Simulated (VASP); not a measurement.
Write the native input for VASP 6.6.1 that does the following.

```
Task                   : single point
Functional             : PBE
Potentials or basis    : VASP PAW PBE potentials, release 64 (Te, Pt)
Cutoff                 : 500 eV
k mesh                 : 7 × 7 × 3
Occupations            : gaussian, width 0.2 eV
Spin                   : no spin polarisation
Dipole correction      : no
Further INCAR settings : ALGO = Normal; EDIFF = 1e-06; NBANDS = 20
```

The structure of TePt2 lies in POSCAR:

```
TePt2
1.0
    2.9430550198      0.0000000000      0.0000000000
   -1.4715275099      2.5487604119      0.0000000000
    0.0000000000      0.0000000000      7.9257164153
Te Pt
1 2
Direct
    0.0000000000      0.0000000000      0.5000000000
    0.0000000000      0.0000000000      0.1641786538
    0.0000000000      0.0000000000      0.8358213462
```

The cell was generated, and may not be a known phase.

The input as run:

INCAR

```
ALGO     = Normal         # electronic algorithm
EDIFF    = 1E-6           # SCF threshold, eV
ENCUT    = 500            # plane-wave cutoff, eV
GGA      = PE             # functional
GGA_COMPAT= False        
ISIF     = 2              # what is computed and relaxed
ISMEAR   = 0              # smearing method
LASPH    = True           # aspherical terms in the spheres
LCHARG   = False          # write CHGCAR
LREAL    = False          # projectors in reciprocal space
LWAVE    = False          # write WAVECAR
NBANDS   = 20             # bands
NELM     = 120            # most SCF steps
PREC     = Accurate       # precision mode
SIGMA    = 0.2            # smearing width, eV
```

KPOINTS

```
k-points
0
Gamma
  7 7 3
```

Potentials or basis: VASP PAW PBE potentials, release 64 (Te, Pt).

The run is started by

```bash
$ cat potpaw_PBE.64/Te/POTCAR potpaw_PBE.64/Pt/POTCAR > POTCAR
$ mpirun -np 1 vasp_std > vasp.out
```

Results of the run:

```
Pressure               : -0.1 GPa
Band gap on the k mesh : zero (bands 13 and 14 overlap by 1.06 eV)
```

Caveat: spin-orbit coupling is left out, which moves the levels of the heavy elements.

It took 27 s on 1 thread of Intel(R) Xeon(R) Processor (Emerald Rapids), with other jobs on the host, peak memory 0.18 GiB.
